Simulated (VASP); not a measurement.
# Se in VASP: single point with LDA

Aim: the single point of Se with LDA.

Everything below comes from runs of VASP 6.6.1. Logs are shortened: lines on timing, memory, paths and dates and some standing lists are left out, and cuts for length are marked.

## Step 1: The cell of the first run

The cell holds a slab with vacuum, 4 atoms: a = 3.321 Å, b = 3.321 Å, c = 22.894 Å, α = 90.00°, β = 90.00°, γ = 120.00°.

## Step 2: Single point, LDA

Input file INCAR:

```
PREC     = Accurate       # precision mode
ENCUT    = 500            # plane-wave cutoff, eV
EDIFF    = 1E-6           # SCF threshold, eV
ISMEAR   = -1             # smearing method
SIGMA    = 0.1            # smearing width, eV
LREAL    = False          # projectors in reciprocal space
LASPH    = True           # aspherical terms in the spheres
NELM     = 120            # most SCF steps
ALGO     = Normal         # electronic algorithm
ISIF     = 2              # what is computed and relaxed
LWAVE    = False          # write WAVECAR
LCHARG   = False          # write CHGCAR
NBANDS   = 20             # bands
GGA_COMPAT= False
```

Input file KPOINTS:

```
regular mesh
0
Gamma
  8 8 1
```

Input file POSCAR:

```
Se
1.0
    3.3210630000      0.0000000000      0.0000000000
   -1.6605310000      2.8761250000      0.0000000000
    0.0000000000      0.0000000000     22.8938070000
Se
4
Direct
    0.3333333333      0.6666666667      0.2202380000
    0.6666666667      0.3333333333      0.9242390000
    0.3333333333      0.6666666667      0.0757610000
    0.6666666667      0.3333333333      0.7797620000
```

Potentials or basis: VASP PAW LDA potentials, release 64 (Se).

Launch:

```console
> cat potpaw_LDA.64/Se/POTCAR > POTCAR
> mpirun -np 1 vasp_std > vasp.out
```

OUTCAR:

```text
PREC = Accurate
   ENCUT = 500
   EDIFF = 1E-6
   ISMEAR = -1
   LREAL = False
   LASPH = True
   NELM = 120
   ISIF = 2

 ion  position               nearest neighbor table
   1  0.333  0.667  0.220-
   2  0.667  0.333  0.924-
   3  0.333  0.667  0.076-
   4  0.667  0.333  0.780-

  LATTYP: Found a hexagonal cell.
 ALAT       =     3.3210630000
 C/A-ratio  =     6.8935178285

  Lattice vectors:

 A1 = (   3.3210630000,   0.0000000000,   0.0000000000)
 A2 = (  -1.6605310000,   2.8761250000,   0.0000000000)
 A3 = (   0.0000000000,   0.0000000000,  22.8938070000)

Analysis of symmetry for initial positions (statically):
=====================================================================
 Subroutine PRICEL returns:
 Original cell was already a primitive cell.

 Routine SETGRP: Setting up the symmetry group for a
 hexagonal supercell.

 Subroutine GETGRP returns: Found 12 space group operations
 (whereof 12 operations were pure point group operations)
 out of a pool of 24 trial point group operations.

The static configuration has the point symmetry D_3d.

Analysis of symmetry for dynamics (positions and initial velocities):
=====================================================================
 Subroutine PRICEL returns:
 Original cell was already a primitive cell.

 Routine SETGRP: Setting up the symmetry group for a
 hexagonal supercell.

 Subroutine GETGRP returns: Found 12 space group operations
 (whereof 12 operations were pure point group operations)
 out of a pool of 24 trial point group operations.

The dynamic configuration has the point symmetry D_3d.

 Subroutine INISYM returns: Found 12 space group operations
 (whereof 12 operations are pure point group operations),
 and found     1 'primitive' translations

----------------------------------------------------------------------------------------

                                     Primitive cell

  volume of cell :     218.6769

  direct lattice vectors                    reciprocal lattice vectors
     3.321063000  0.000000000  0.000000000     0.301108410  0.173844965  0.000000000
    -1.660531000  2.876125000  0.000000000     0.000000000  0.347690034  0.000000000
     0.000000000  0.000000000 22.893807000     0.000000000  0.000000000  0.043679935

  length of vectors
     3.321063000  3.321062814 22.893807000     0.347690015  0.347690034  0.043679935

  position of ions in fractional coordinates (direct lattice)
     0.333333333  0.666666667  0.220238000
     0.666666667  0.333333333  0.924239000
     0.333333333  0.666666667  0.075761000
     0.666666667  0.333333333  0.779762000

  ion indices of the primitive-cell ions
   primitive index   ion index
                 1           1
                 2           2
                 3           3
                 4           4

----------------------------------------------------------------------------------------

 KPOINTS: regular mesh

Automatic generation of k-mesh.
 Grid dimensions read from file:
 generate k-points for:    8    8    1

 Generating k-lattice:

  Cartesian coordinates                     Fractional coordinates (reciprocal lattice)
     0.037638551  0.021730621  0.000000000     0.125000000  0.000000000  0.000000000
     0.000000000  0.043461254  0.000000000     0.000000000  0.125000000  0.000000000
     0.000000000  0.000000000  0.043679935     0.000000000  0.000000000  1.000000000

  Length of vectors
     0.043461252  0.043461254  0.043679935

  Shift w.r.t. Gamma in fractional coordinates (k-lattice)
     0.000000000  0.000000000  0.000000000

 Subroutine IBZKPT returns following result:
 ===========================================

 Found     10 irreducible k-points:

 Following reciprocal coordinates:
            Coordinates               Weight
  0.000000  0.000000  0.000000      1.000000
  0.125000  0.000000  0.000000      6.000000
  0.250000  0.000000  0.000000      6.000000
  0.375000 -0.000000  0.000000      6.000000
  0.500000  0.000000  0.000000      3.000000
  0.125000  0.125000  0.000000      6.000000
  0.250000  0.125000  0.000000     12.000000
  0.375000  0.125000  0.000000     12.000000
  0.250000  0.250000  0.000000      6.000000
  0.375000  0.250000  0.000000      6.000000
   k-points           NKPTS =     10   k-points in BZ     NKDIM =     10   number of bands    NBANDS=     20
   number of dos      NEDOS =    301   number of ions     NIONS =      4
   total plane-waves  NPLWV =  96768
   dimension x,y,z NGX =    24 NGY =   24 NGZ =  168
   dimension x,y,z NGXF=    48 NGYF=   48 NGZF=  336
   ions per type =               4
   NGX,Y,Z   is equivalent  to a cutoff of  12.01, 12.01, 12.20 a.u.
   NGXF,Y,Z  is equivalent  to a cutoff of  24.03, 24.03, 24.40 a.u.
 SYSTEM =  unknown system
   PREC   = accura    normal or accurate (medium, high low for compatibility)
   ISTART =      0    job   : 0-new  1-cont  2-samecut
   ICHARG =      2    charge: 1-file 2-atom 10-const
   ISPIN  =      1    spin polarized calculation?
   LNONCOLLINEAR =      F non collinear calculations
   LSORBIT =      F    spin-orbit coupling
   LASPH  =      T    aspherical Exc in radial PAW
   ENCUT  =  500.0 eV  36.75 Ry    6.06 a.u.   6.06  6.06 41.74*2*pi/ulx,y,z
   NELM   =    120;   NELMIN=  2; NELMDL= -5     # of ELM steps
   EDIFF  = 0.1E-05   stopping-criterion for ELM
   LREAL  =      F    real-space projection
   EDIFFG = 0.1E-04   stopping-criterion for IOM
   NSW    =      0    number of steps for IOM
   IBRION =     -1    ionic relax: 0-MD 1-quasi-New 2-CG
   NFREE  =      0    steps in history (QN), initial steepest desc. (CG)
   ISIF   =      2    stress and relaxation
   ISYM   =      2    0-nonsym 1-usesym 2-fastsym
   POTIM  = 0.5000    time-step for ionic-motion
   TEBEG  =    0.0;   TEEND  =   0.0 temperature during run
   PSTRESS=    0.0 pullay stress
   NELECT =      24.0000    total number of electrons
   NUPDOWN=      -1.0000    fix difference up-down
   EMIN   =  10.00;   EMAX   =-10.00  energy-range for DOS
   EFERMI =   0.00;   METHOD = LEGACY
   ISMEAR =    -1;   SIGMA  =   0.10  broadening in eV -4-tet -1-fermi 0-gaus
   EFERMI_NEDOS =   21; number of points for ismear=-14 and -15
   IALGO  =     38    algorithm
   IMIX   =      4    mixing-type and parameters
     AMIX     =   0.40;   BMIX     =  1.00
     AMIX_MAG =   1.60;   BMIX_MAG =  1.00
  volume/ion in A,a.u.               =      54.67       368.93
  Fermi-wavevector in a.u.,A,eV,Ry     =   0.783810  1.481187  8.358855  0.614359
  Thomas-Fermi vector in A             =   1.887815
   LORBIT       =      0    0 simple, 1 ext, 2 COOP (PROOUT), +10 PAW based schemes
   GGA     = CA    functional components
   LHFCALC =     F    Hartree Fock is set to
   AEXX    =    0.0000 exact exchange contribution
   IVDW    =     0    specifies the selected vdW correction
   LEPSILON=     F    determine dielectric tensor
   LRPA    =     F    only Hartree local field effects (RPA)
 non-spin polarized calculation
  energy-cutoff  :      500.00
  volume of cell :      218.68
 maximum number of plane-waves:      5614
   NGX = 13   NGY = 13   NGZ = 83

 number of electron      24.0000004 magnetization

 Free energy of the ion-electron system (eV)
  ---------------------------------------------------
  ext. energy  EPLUGINS =         0.00000000
  ---------------------------------------------------
  free energy    TOTEN  =       -11.68644953 eV

  energy without entropy =      -11.49033938  energy(sigma->0) =      -11.58839446

 E-fermi :  -1.9127     XC(G=0):  -5.5776

 val. band max:       -1.9665161131   @ k =   0.2500   0.1250   0.0000
 cond. band min:      -1.8749490661   @ k =   0.2500   0.1250   0.0000
 fundamental gap:      0.0915670471
 Fermi energy:        -1.9126778350

 k-point     1 :       0.0000    0.0000    0.0000
  band No.  band energies     occupation
      1     -15.2380      2.00000
      2     -15.1029      2.00000
      3     -14.8015      2.00000
      4     -14.6869      2.00000
      5      -5.4703      2.00000
      6      -4.7865      2.00000
[... 12 lines left out ...]
     19       4.5865      0.00000
     20       5.6873      0.00000

 k-point     2 :       0.1250    0.0000    0.0000
  band No.  band energies     occupation
      1     -15.0679      2.00000
      2     -14.9371      2.00000
      3     -14.6357      2.00000
      4     -14.5255      2.00000
      5      -5.2731      2.00000
      6      -4.6102      2.00000
[... 12 lines left out ...]
     19       4.9610      0.00000
     20       6.0192      0.00000

 k-point     3 :       0.2500    0.0000    0.0000
  band No.  band energies     occupation
      1     -14.6063      2.00000
      2     -14.4909      2.00000
      3     -14.1880      2.00000
      4     -14.0926      2.00000
      5      -4.7312      2.00000
      6      -4.1631      2.00000
[... 12 lines left out ...]
     19       5.7198      0.00000
     20       6.0082      0.00000

 k-point     4 :       0.3750   -0.0000    0.0000
  band No.  band energies     occupation
      1     -14.0378      2.00000
      2     -13.9555      2.00000
      3     -13.6424      2.00000
      4     -13.5767      2.00000
      5      -5.2199      2.00000
      6      -5.1235      2.00000
[... 12 lines left out ...]
     19       5.3558      0.00000
     20       5.5050      0.00000

 k-point     5 :       0.5000    0.0000    0.0000
  band No.  band energies     occupation
      1     -13.7476      2.00000
      2     -13.7001      2.00000
      3     -13.3687      2.00000
      4     -13.3316      2.00000
      5      -5.8873      2.00000
      6      -5.7935      2.00000
[... 12 lines left out ...]
     19       5.1882      0.00000
     20       5.2994      0.00000

 k-point     6 :       0.1250    0.1250    0.0000
  band No.  band energies     occupation
      1     -14.7507      2.00000
      2     -14.6297      2.00000
      3     -14.3277      2.00000
      4     -14.2270      2.00000
      5      -4.9012      2.00000
      6      -4.2901      2.00000
[... 12 lines left out ...]
     19       5.5505      0.00000
     20       6.4172      0.00000

 k-point     7 :       0.2500    0.1250    0.0000
  band No.  band energies     occupation
      1     -14.2244      2.00000
      2     -14.1276      2.00000
      3     -13.8202      2.00000
      4     -13.7419      2.00000
      5      -4.4722      2.00000
      6      -4.4222      2.00000
[... 12 lines left out ...]
     19       5.4245      0.00000
     20       5.8107      0.00000

 k-point     8 :       0.3750    0.1250    0.0000
  band No.  band energies     occupation
      1     -13.7629      2.00000
      2     -13.7083      2.00000
      3     -13.3818      2.00000
      4     -13.3390      2.00000
      5      -5.5563      2.00000
      6      -5.4653      2.00000
[... 12 lines left out ...]
     19       5.9766      0.00000
     20       6.3384      0.00000

 k-point     9 :       0.2500    0.2500    0.0000
  band No.  band energies     occupation
      1     -13.7776      2.00000
      2     -13.7168      2.00000
      3     -13.3944      2.00000
      4     -13.3467      2.00000
      5      -5.0141      2.00000
      6      -4.9830      2.00000
[... 12 lines left out ...]
     19       6.1975      0.00000
     20       6.2810      0.00000

 k-point    10 :       0.3750    0.2500    0.0000
  band No.  band energies     occupation
      1     -13.5588      2.00000
      2     -13.5362      2.00000
      3     -13.1895      2.00000
      4     -13.1721      2.00000
      5      -5.1984      2.00000
      6      -5.1077      2.00000
[... 12 lines left out ...]
     19       5.9445      0.00000
     20       6.4425      0.00000

------------------------ aborting loop because EDIFF is reached ----------------------------------------

  FORCE on cell =-STRESS in cart. coord.  units (eV):
  Direction    XX          YY          ZZ          XY          YZ          ZX
  --------------------------------------------------------------------------------------
  -------------------------------------------------------------------------------------
  Total      -11.9200528    -11.9200534     -6.9369309     -0.0000021      0.0000000      0.0000000
  in kB      -87.3345069    -87.3345114    -50.8247279     -0.0000152      0.0000000      0.0000000
  external PRESSURE =     -75.1645821 kB  Pullay stress =       0.0000000 kB

 VOLUME and BASIS-vectors are now :
 -----------------------------------------------------------------------------
  energy-cutoff  :      500.00
  volume of cell :      218.68
      direct lattice vectors                 reciprocal lattice vectors
     3.321063000  0.000000000  0.000000000     0.301108410  0.173844965  0.000000000
    -1.660531000  2.876125000  0.000000000     0.000000000  0.347690034  0.000000000
     0.000000000  0.000000000 22.893807000     0.000000000  0.000000000  0.043679935

 POSITION                                       TOTAL-FORCE (eV/Angst)
 -----------------------------------------------------------------------------------
      0.00000      1.91742      5.04209         0.000000     -0.000000     -0.882600
      1.66053      0.95871     21.15935        -0.000000      0.000000     -0.559241
      0.00000      1.91742      1.73446         0.000000      0.000000      0.559241
      1.66053      0.95871     17.85172        -0.000000      0.000000      0.882600
 -----------------------------------------------------------------------------------
    total drift:                                0.000000      0.000000     -0.000000

  FREE ENERGIE OF THE ION-ELECTRON SYSTEM (eV)
  ---------------------------------------------------
  free  energy   TOTEN  =       -11.6864495290 eV

  energy  without entropy=      -11.4903393847  energy(sigma->0) =      -11.58839446
```

Run time: 54 s. Hardware: 1 thread of Intel Xeon 8259CL, shared host; peak memory 0.24 GiB.

What came out:

```yaml
Free_energy: -11.6864 eV
Largest_force: 0.883 eV/Å
Band_gap_on_the_k_mesh: zero (bands 12 and 13 overlap by 2.97 eV)
```

Forces in eV/Å, atoms in the order of the input:
```
Se   0.000  0.000 -0.883
Se   0.000  0.000 -0.559
Se   0.000  0.000  0.559
Se   0.000  0.000  0.883
```

Caveat: there is no dipole correction, which matters where the two faces differ.

The gap in the log of VASP goes by the Fermi energy; the results here count the filled bands.